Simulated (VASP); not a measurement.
Write the native input for VASP 6.6.1 that does the following.

```yaml
Task: single point
Functional: PBE-based screened hybrid with 30 % exact exchange
Potentials_or_basis: VASP PAW PBE potentials, release 64 (Ga_d, N, Lu)
Cutoff: 520 eV
k_mesh: 4 × 4 × 4
Occupations: fermi-dirac, width 0.02 eV
Spin: no spin polarisation
Dipole_correction: no
Grid_for_exact_exchange_PRECFOCK: Normal
Share_of_exact_exchange: 0.3
Further_INCAR_settings: ALGO = Normal; EDIFF = 1e-06; NBANDS = 32
Screening_parameter: 0.5 1/Å
```

Crystal: LuGaN2.

```
Ga N Lu
1.0
     3.21706    0.00000    0.00000
     0.00000    3.21706    0.00000
     0.00000    0.00000    4.55453
Ga N Lu
1 2 1
Direct
  0.00000 0.00000 0.00000
  0.00000 0.00000 0.50000
  0.50000 0.50000 0.00000
  0.50000 0.50000 0.50000
```

These files were run (other wordings do the same):

POSCAR

```
LuGaN2
1.0
    3.2170594574      0.0000000000      0.0000000000
    0.0000000000      3.2170594574      0.0000000000
    0.0000000000      0.0000000000      4.5545266338
Ga N Lu
1 2 1
Direct
    0.0000000000      0.0000000000      0.0000000000
    0.0000000000      0.0000000000      0.5000000000
    0.5000000000      0.5000000000      0.0000000000
    0.5000000000      0.5000000000      0.5000000000
```

INCAR.step1

```
PREC     = Accurate       # precision mode
ENCUT    = 520            # plane-wave cutoff, eV
EDIFF    = 1E-5           # SCF threshold, eV
ISMEAR   = -1             # smearing method
SIGMA    = 0.02           # smearing width, eV
LREAL    = False          # projectors in reciprocal space
LASPH    = True           # aspherical terms in the spheres
NELM     = 120            # most SCF steps
ALGO     = Normal         # electronic algorithm
ISIF     = 2              # what is computed and relaxed
LWAVE    = True           # write WAVECAR
NBANDS   = 32             # bands
GGA      = PE             # functional
GGA_COMPAT= False        
KPAR     = 4
```

INCAR.step2

```
PREC     = Accurate       # precision mode
ENCUT    = 520            # plane-wave cutoff, eV
EDIFF    = 1E-6           # SCF threshold, eV
ISMEAR   = -1             # smearing method
SIGMA    = 0.02           # smearing width, eV
LREAL    = False          # projectors in reciprocal space
LASPH    = True           # aspherical terms in the spheres
NELM     = 120            # most SCF steps
ALGO     = Normal         # electronic algorithm
ISIF     = 2              # what is computed and relaxed
LWAVE    = False          # write WAVECAR
LCHARG   = True           # write CHGCAR
GGA      = PE             # functional
LHFCALC  = True           # exact exchange
AEXX     = 0.3            # exact-exchange fraction
HFSCREEN = 0.5            # screening, 1/A
PRECFOCK = Normal       
LVHAR    = True         
NBANDS   = 32             # bands
ISTART   = 1            
GGA_COMPAT= False        
KPAR     = 4
```

KPOINTS

```
regular mesh
0
Gamma
  4 4 4
```

Potentials or basis: VASP PAW PBE potentials, release 64 (Ga_d, N, Lu).

Command:

```sh
$ cat potpaw_PBE.64/Ga_d/POTCAR potpaw_PBE.64/N/POTCAR potpaw_PBE.64/Lu/POTCAR > POTCAR
$ cp INCAR.step1 INCAR
$ mpirun -np 4 vasp_std > vasp.out
$ cp INCAR.step2 INCAR
$ mpirun -np 4 vasp_std > vasp.out
```

It gave:

```
Pressure               : 3.1 GPa
Band gap on the k mesh : zero (bands 24 and 25 overlap by 0.56 eV)
```

Caveat: the k points lie up to 0.49 Å⁻¹ apart, too coarse for converged energies and pressures of a metal; the PAW data sets were made with another functional, which shifts forces and pressure a little; spin-orbit coupling is left out, which moves the levels of the heavy elements.

Wall time 22 min on 4 MPI ranks on AMD EPYC 7R43 64-Core Processor (Zen 3), on a shared host, peak memory 0.27 GiB a rank.
